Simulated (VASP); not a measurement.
# Ni (Fm-3m) in VASP: notebook

The runs below take Ni through relaxation of volume and atoms at fixed shape, single point, with r2SCAN+D4.

Program: VASP 6.6.1. These are calculated values, not measurements. Logs are shortened: lines on timing, memory, paths and dates and some standing lists are left out, and cuts for length are marked.

## (1) The cell of the first run

Symmetry: Fm-3m, No. 225, cubic system. Conventional cell: a = 3.524 Å, b = 3.524 Å, c = 3.524 Å, α = 90.00°, β = 90.00°, γ = 90.00°. Ni (site symmetry m-3m) has 12 Ni at 2.49 Å within 3.3 Å.

## (2) Relaxation of volume and atoms at fixed shape, r2SCAN+D4, collinear spin, ferromagnetic start

POSCAR reads:

```
Ni
1.0
    0.0000000000      1.7619350000      1.7619350000
    1.7619350000      0.0000000000      1.7619350000
    1.7619350000      1.7619350000      0.0000000000
Ni
1
Direct
    0.0000000000      0.0000000000      0.0000000000
```

INCAR.step1 reads:

```
SYSTEM = Ni
PREC = Accurate
ENCUT = 660
ISMEAR = -1
SIGMA = 0.05
LREAL = .FALSE.
LASPH = .TRUE.
NELM = 200
ISPIN = 2
MAGMOM = 1.5
LMAXMIX = 4
GGA = PE
ALGO = Normal
EDIFF = 1E-5
LWAVE = .TRUE.
LCHARG = .FALSE.
GGA_COMPAT = .FALSE.
IBRION = 2
ISIF = 3
EDIFFG = -0.005
NELMIN = 4
NSW = 100
```

INCAR.step2 reads:

```
SYSTEM = Ni
PREC = Accurate
ENCUT = 660
EDIFF = 1E-7
ISMEAR = -1
SIGMA = 0.05
LREAL = .FALSE.
LASPH = .TRUE.
NELM = 200
ALGO = Normal
ISIF = 8
LWAVE = .FALSE.
LCHARG = .FALSE.
ISPIN = 2
MAGMOM = 1.5
LORBIT = 11
LMAXMIX = 4
METAGGA = R2SCAN
LMIXTAU = .TRUE.
IVDW = 13
VDW_S6 = 1.0
VDW_S8 = 0.6018749
VDW_A1 = 0.51559235
VDW_A2 = 5.77342911
IBRION = 2
NSW = 80
EDIFFG = -0.01
ISTART = 1
GGA_COMPAT = .FALSE.
NELMIN = 4
```

KPOINTS reads:

```
regular mesh
0
G
  8 8 8
  0 0 0
```

Potentials or basis: VASP PAW PBE potentials, release 64 (Ni).

On the command line:

```
> cat potpaw_PBE.64/Ni/POTCAR > POTCAR
> cp INCAR.step1 INCAR
> mpirun -np 1 vasp_std > vasp.out
> cp INCAR.step2 INCAR
> mpirun -np 1 vasp_std > vasp.out
```

OUTCAR:

```text
SYSTEM = Ni
   PREC = Accurate
   ENCUT = 660
   EDIFF = 1E-7
   ISMEAR = -1
   LREAL = .FALSE.
   LASPH = .TRUE.
   NELM = 200
   ISIF = 8
   ISPIN = 2
   LORBIT = 11
   METAGGA = R2SCAN
   IVDW = 13
   IBRION = 2
   NSW = 80
   EDIFFG = -0.01
   ISTART = 1
   NELMIN = 4

 ion  position               nearest neighbor table
   1  0.000  0.000  0.000-

  LATTYP: Found a face centered cubic cell.
 ALAT       =     3.5238700000

  Lattice vectors:

 A1 = (   0.0000000000,   1.7619350000,   1.7619350000)
 A2 = (   1.7619350000,   0.0000000000,   1.7619350000)
 A3 = (   1.7619350000,   1.7619350000,   0.0000000000)

Analysis of symmetry for initial positions (statically):
=====================================================================
 Subroutine PRICEL returns:
 Original cell was already a primitive cell.

 Routine SETGRP: Setting up the symmetry group for a
 face centered cubic supercell.

 Subroutine GETGRP returns: Found 48 space group operations
 (whereof 48 operations were pure point group operations)
 out of a pool of 48 trial point group operations.

The static configuration has the point symmetry O_h .

Analysis of symmetry for dynamics (positions and initial velocities):
=====================================================================
 Subroutine PRICEL returns:
 Original cell was already a primitive cell.

 Routine SETGRP: Setting up the symmetry group for a
 face centered cubic supercell.

 Subroutine GETGRP returns: Found 48 space group operations
 (whereof 48 operations were pure point group operations)
 out of a pool of 48 trial point group operations.

The dynamic configuration has the point symmetry O_h .

Analysis of structural, dynamic, and magnetic symmetry:
=====================================================================
 Subroutine PRICEL returns:
 Original cell was already a primitive cell.

 Routine SETGRP: Setting up the symmetry group for a
 face centered cubic supercell.

 Subroutine GETGRP returns: Found 48 space group operations
 (whereof 48 operations were pure point group operations)
 out of a pool of 48 trial point group operations.

The overall configuration has the point symmetry O_h .

 Subroutine INISYM returns: Found 48 space group operations
 (whereof 48 operations are pure point group operations),
 and found     1 'primitive' translations

----------------------------------------------------------------------------------------

                                     Primitive cell

  volume of cell :      10.9396

  direct lattice vectors                    reciprocal lattice vectors
     0.000000000  1.761935000  1.761935000    -0.283778914  0.283778914  0.283778914
     1.761935000  0.000000000  1.761935000     0.283778914 -0.283778914  0.283778914
     1.761935000  1.761935000  0.000000000     0.283778914  0.283778914 -0.283778914

  length of vectors
     2.491752373  2.491752373  2.491752373     0.491519496  0.491519496  0.491519496

  position of ions in fractional coordinates (direct lattice)
     0.000000000  0.000000000  0.000000000

  ion indices of the primitive-cell ions
   primitive index   ion index
                 1           1

----------------------------------------------------------------------------------------

 KPOINTS: regular mesh

Automatic generation of k-mesh.
 Grid dimensions read from file:
 generate k-points for:    8    8    8

 Generating k-lattice:

  Cartesian coordinates                     Fractional coordinates (reciprocal lattice)
    -0.035472364  0.035472364  0.035472364     0.125000000  0.000000000  0.000000000
     0.035472364 -0.035472364  0.035472364     0.000000000  0.125000000  0.000000000
     0.035472364  0.035472364 -0.035472364     0.000000000  0.000000000  0.125000000

  Length of vectors
     0.061439937  0.061439937  0.061439937

  Shift w.r.t. Gamma in fractional coordinates (k-lattice)
     0.000000000  0.000000000  0.000000000

 Subroutine IBZKPT returns following result:
 ===========================================

 Found     29 irreducible k-points:

 Following reciprocal coordinates:
            Coordinates               Weight
  0.000000  0.000000  0.000000      1.000000
  0.125000  0.000000  0.000000      8.000000
  0.250000  0.000000  0.000000      8.000000
  0.375000  0.000000  0.000000      8.000000
  0.500000  0.000000  0.000000      4.000000
  0.125000  0.125000  0.000000      6.000000
[... 16 lines left out ...]
  0.500000  0.250000  0.125000     48.000000
 -0.375000  0.250000  0.125000     24.000000
 [... further k-points ...]
   k-points           NKPTS =     29   k-points in BZ     NKDIM =     29   number of bands    NBANDS=     10
   number of dos      NEDOS =    301   number of ions     NIONS =      1
   total plane-waves  NPLWV =  13824
   dimension x,y,z NGX =    24 NGY =   24 NGZ =   24
   dimension x,y,z NGXF=    48 NGYF=   48 NGZF=   48
   ions per type =               1
   NGX,Y,Z   is equivalent  to a cutoff of  16.01, 16.01, 16.01 a.u.
   NGXF,Y,Z  is equivalent  to a cutoff of  32.02, 32.02, 32.02 a.u.
 SYSTEM =  Ni
   PREC   = accura    normal or accurate (medium, high low for compatibility)
   ISTART =      1    job   : 0-new  1-cont  2-samecut
   ICHARG =      0    charge: 1-file 2-atom 10-const
   ISPIN  =      2    spin polarized calculation?
   LNONCOLLINEAR =      F non collinear calculations
   LSORBIT =      F    spin-orbit coupling
   LASPH  =      T    aspherical Exc in radial PAW
   ENCUT  =  660.0 eV  48.51 Ry    6.96 a.u.   5.22  5.22  5.22*2*pi/ulx,y,z
   NELM   =    200;   NELMIN=  4; NELMDL=  0     # of ELM steps
   EDIFF  = 0.1E-06   stopping-criterion for ELM
   LREAL  =      F    real-space projection
   EDIFFG = -.1E-01   stopping-criterion for IOM
   NSW    =     80    number of steps for IOM
   IBRION =      2    ionic relax: 0-MD 1-quasi-New 2-CG
   NFREE  =      1    steps in history (QN), initial steepest desc. (CG)
   ISIF   =      8    stress and relaxation
   ISYM   =      2    0-nonsym 1-usesym 2-fastsym
   POTIM  = 0.5000    time-step for ionic-motion
   TEBEG  =    0.0;   TEEND  =   0.0 temperature during run
   PSTRESS=    0.0 pullay stress
   NELECT =      10.0000    total number of electrons
   NUPDOWN=      -1.0000    fix difference up-down
   EMIN   =  10.00;   EMAX   =-10.00  energy-range for DOS
   EFERMI =   0.00;   METHOD = LEGACY
   ISMEAR =    -1;   SIGMA  =   0.05  broadening in eV -4-tet -1-fermi 0-gaus
   EFERMI_NEDOS =   21; number of points for ismear=-14 and -15
   IALGO  =     38    algorithm
   IMIX   =      4    mixing-type and parameters
     AMIX     =   0.40;   BMIX     =  1.00
     AMIX_MAG =   1.60;   BMIX_MAG =  1.00
  volume/ion in A,a.u.               =      10.94        73.82
  Fermi-wavevector in a.u.,A,eV,Ry     =   1.588821  3.002436 34.345893  2.524352
  Thomas-Fermi vector in A             =   2.687765
   LORBIT       =     11    0 simple, 1 ext, 2 COOP (PROOUT), +10 PAW based schemes
   METAGGA = R2SCAN    functional components
   LHFCALC =     F    Hartree Fock is set to
   AEXX    =    0.0000 exact exchange contribution
   IVDW    =    13    specifies the selected vdW correction
   LEPSILON=     F    determine dielectric tensor
   LRPA    =     F    only Hartree local field effects (RPA)
 conjugate gradient relaxation of ions
 spin polarized calculation
  energy-cutoff  :      660.00
  volume of cell :       10.94
 maximum number of plane-waves:       444
 NGX is ok and might be reduce to    24

--------------------------------------- Ionic step        1  -------------------------------------------

 number of electron      10.0000001 magnetization       0.6992265

 Free energy of the ion-electron system (eV)
  ---------------------------------------------------
  ext. energy  EPLUGINS =         0.00000000
  ---------------------------------------------------
  free energy    TOTEN  =       -11.94249208 eV

  energy without entropy =      -11.92973449  energy(sigma->0) =      -11.93611329

------------------------ aborting loop because EDIFF is reached ----------------------------------------

  DFT-D4 for vdW energy calculation

  Edisp (eV):   -0.15564

  FORCE on cell =-STRESS in cart. coord.  units (eV):
  Direction    XX          YY          ZZ          XY          YZ          ZX
  --------------------------------------------------------------------------------------
  -------------------------------------------------------------------------------------
  Total      -0.67856    -0.67856    -0.67856     0.00000     0.00000     0.00000
  in kB     -99.37998   -99.37998   -99.37998     0.00000     0.00000     0.00000
  external pressure =      -99.38 kB  Pullay stress =        0.00 kB
[... 20 lines left out ...]
  energy  without entropy=      -12.0853741159  energy(sigma->0) =      -12.09175291

--------------------------------------- Ionic step        2  -------------------------------------------

 number of electron       9.9999998 magnetization       0.6992112

 E-fermi :  10.7151     XC(G=0): -15.0437

 val. band max:       10.6967598680   @ k =   0.3750   0.2500   0.0000
 cond. band min:      10.7738357148   @ k =   0.3750   0.1250   0.0000
 fundamental gap:      0.0770758468
 Fermi energy:        10.7151156780

 spin component 1

 k-point     1 :       0.0000    0.0000    0.0000
  band No.  band energies     occupation
      1       0.6088      1.00000
      2       7.5346      1.00000
      3       7.5346      1.00000
      4       7.5346      1.00000
      5       8.9792      1.00000
      6       8.9792      1.00000
      7      36.0755      0.00000
      8      41.0023      0.00000
      9      41.0023      0.00000
     10      41.0023      0.00000
[... 651 lines left out ...]
  energy  without entropy=      -12.0832483698  energy(sigma->0) =      -12.08903392

--------------------------------------- Ionic step        3  -------------------------------------------

 number of electron      10.0000002 magnetization       0.6992195

 Free energy of the ion-electron system (eV)
  ---------------------------------------------------
  ext. energy  EPLUGINS =         0.00000000
  ---------------------------------------------------
  free energy    TOTEN  =       -11.95300066 eV

  energy without entropy =      -11.94086210  energy(sigma->0) =      -11.94693138

 E-fermi :   9.9450     XC(G=0): -14.6812

 val. band max:        9.9279714028   @ k =  -0.3750   0.2500   0.0000
 cond. band min:       9.9982080936   @ k =   0.3750   0.1250   0.0000
 fundamental gap:      0.0702366909
 Fermi energy:         9.9450234008

 spin component 1

 k-point     1 :       0.0000    0.0000    0.0000
  band No.  band energies     occupation
      1       0.2207      1.00000
      2       6.8992      1.00000
      3       6.8992      1.00000
      4       6.8993      1.00000
      5       8.2577      1.00000
      6       8.2577      1.00000
      7      34.8515      0.00000
      8      39.3545      0.00000
      9      39.3545      0.00000
     10      39.3545      0.00000
[... 647 lines left out ...]
  FREE ENERGIE OF THE ION-ELECTRON SYSTEM (eV)
  ---------------------------------------------------
  free  energy   TOTEN  =       -12.1151235745 eV

  energy  without entropy=      -12.1029850164  energy(sigma->0) =      -12.10905430

 reached required accuracy - stopping structural energy minimisation

 total charge

# of ion       s       p       d       tot
------------------------------------------
    1        0.532   0.560   8.334   9.425

 magnetization (x)

# of ion       s       p       d       tot
------------------------------------------
    1       -0.011  -0.044   0.772   0.717
```

Run time: 2.3 min. Hardware: 1 thread of Intel Xeon 8481C, shared host; peak memory 0.17 GiB.

Results:

* Free energy: -12.1151 eV
* Relaxed volume: 10.42 Å³/atom
* Relaxed cell: a = 2.452 Å, b = 2.452 Å, c = 2.452 Å, α = 60.00°, β = 60.00°, γ = 60.00°
* Space group after relaxing (to 0.1 Å): Fm-3m (No. 225)
* Energy gained by relaxing: 17.0 meV/atom
* Ionic steps: 3
* Pressure after relaxing: -0.1 GPa
* Net moment: 0.70 μB per cell
* Site moments: Ni +0.72 μB
* Valence electrons inside the program's atomic spheres: Ni 9.43
* Dispersion energy per atom: -0.162 eV

Step by step:
```
step  energy change (eV)  largest force (eV/Å)  pressure (GPa)  volume (Å³)
   1              0.0000                0.0000           -9.94        10.94
   2              0.0033                0.0000           13.17         9.90
   3             -0.0170                0.0000           -0.14        10.42
```

Final structure:
```yaml
crystal:
  lattice:
    - [0.00000, 1.73375, 1.73375]
    - [1.73375, 0.00000, 1.73375]
    - [1.73375, 1.73375, 0.00000]
  atoms:
    - { symbol: Ni, position: [0.00000, 0.00000, 0.00000] }
```

Levels at points of the mesh, in eV from the Fermi level:
Spin up:
```
           k point  band 3  band 4  band 5  band 6  band 7  band 8
(0.00, 0.00, 0.00)   -3.05   -3.05   -1.69   -1.69   24.91   29.41
(0.50, 0.00, 0.00)   -2.97   -1.04   -1.04   -0.49    5.96   23.34
(0.50, 0.50, 0.00)   -0.95   -0.95   -0.93    2.50    9.74   15.82
```
Spin down:
```
           k point  band 3  band 4  band 5  band 6  band 7  band 8
(0.00, 0.00, 0.00)   -1.75   -1.75   -0.96   -0.96   24.65   29.51
(0.50, 0.00, 0.00)   -2.09   -0.72    0.16    0.16    6.64   23.21
(0.50, 0.50, 0.00)   -0.17    0.54    0.54    2.25   10.07   15.88
```

Caveat: the k points lie up to 0.39 Å⁻¹ apart in the final cell; the PAW data sets were made with another functional, which shifts forces and pressure a little.

## (3) Single point, r2SCAN+D4, collinear spin, ferromagnetic start

This run uses another cell than the first one, of 10.40 Å³/atom.

POSCAR reads:

```
Ni
1.0
    0.0000000000      1.7323845406      1.7323845406
    1.7323845406      0.0000000000      1.7323845406
    1.7323845406      1.7323845406      0.0000000000
Ni
1
Direct
    0.0000000000      0.0000000000      0.0000000000
```

INCAR.step1 reads:

```
SYSTEM = Ni
PREC = Accurate
ENCUT = 660
ISMEAR = -1
SIGMA = 0.05
LREAL = .False.
LASPH = .True.
NELM = 200
ISPIN = 2
MAGMOM = 1.5
LMAXMIX = 4
NBANDS = 15
GGA = PE
ALGO = Normal
EDIFF = 1E-5
LWAVE = .True.
LCHARG = .False.
GGA_COMPAT = .False.
```

INCAR.step2 reads:

```
SYSTEM = Ni
PREC = Accurate
ENCUT = 660
EDIFF = 1E-6
ISMEAR = -1
SIGMA = 0.05
LREAL = .False.
LASPH = .True.
NELM = 200
ALGO = Normal
ISIF = 2
LWAVE = .False.
LCHARG = .True.
ISPIN = 2
MAGMOM = 1.5
LORBIT = 11
LMAXMIX = 4
METAGGA = R2SCAN
LMIXTAU = .True.
IVDW = 13
VDW_S6 = 1.0
VDW_S8 = 0.6018749
VDW_A1 = 0.51559235
VDW_A2 = 5.77342911
LELF = .True.
LVHAR = .True.
NBANDS = 15
ISTART = 1
GGA_COMPAT = .False.
```

KPOINTS reads:

```
Automatic mesh
0
Gamma
  8 8 8
  0 0 0
```

Potentials or basis: VASP PAW PBE potentials, release 64 (Ni).

On the command line:

```
> cat potpaw_PBE.64/Ni/POTCAR > POTCAR
> cp INCAR.step1 INCAR
> mpirun -np 1 vasp_std > vasp.out
> cp INCAR.step2 INCAR
> mpirun -np 1 vasp_std > vasp.out
```

Wall time 50 s (1 thread of Intel Xeon (Emerald Rapids), shared host); peak memory 0.16 GiB.

Results (log left out):

```yaml
Free_energy: -12.1146 eV
Pressure: 0.4 GPa
Net_moment: 0.70 μB per cell
Site_moments: Ni +0.72 μB
Valence_electrons_inside_the_program's_atomic_spheres: Ni 9.43
Dispersion_energy_per_atom: -0.162 eV
```

Levels at points of the mesh, in eV from the Fermi level:
Spin up:
| k point | band 2 | band 3 | band 4 | band 5 | band 6 | band 7 | band 8 | band 9 |
| --- | --- | --- | --- | --- | --- | --- | --- | --- |
| (0.00, 0.00, 0.00) | -3.05 | -3.05 | -3.05 | -1.69 | -1.69 | 24.93 | 29.45 | 29.45 |
| (0.50, 0.00, 0.00) | -2.98 | -2.98 | -1.04 | -1.04 | -0.49 | 5.98 | 23.35 | 26.46 |
| (0.50, 0.50, 0.00) | -4.95 | -0.95 | -0.95 | -0.93 | 2.51 | 9.76 | 15.85 | 15.85 |
Spin down:
| k point | band 3 | band 4 | band 5 | band 6 | band 7 | band 8 |
| --- | --- | --- | --- | --- | --- | --- |
| (0.00, 0.00, 0.00) | -1.76 | -1.76 | -0.96 | -0.96 | 24.67 | 29.55 |
| (0.50, 0.00, 0.00) | -2.10 | -0.72 | 0.16 | 0.16 | 6.66 | 23.23 |
| (0.50, 0.50, 0.00) | -0.17 | 0.54 | 0.54 | 2.26 | 10.09 | 15.91 |

Caveat: the k points lie up to 0.39 Å⁻¹ apart; the PAW data sets were made with another functional, which shifts forces and pressure a little.
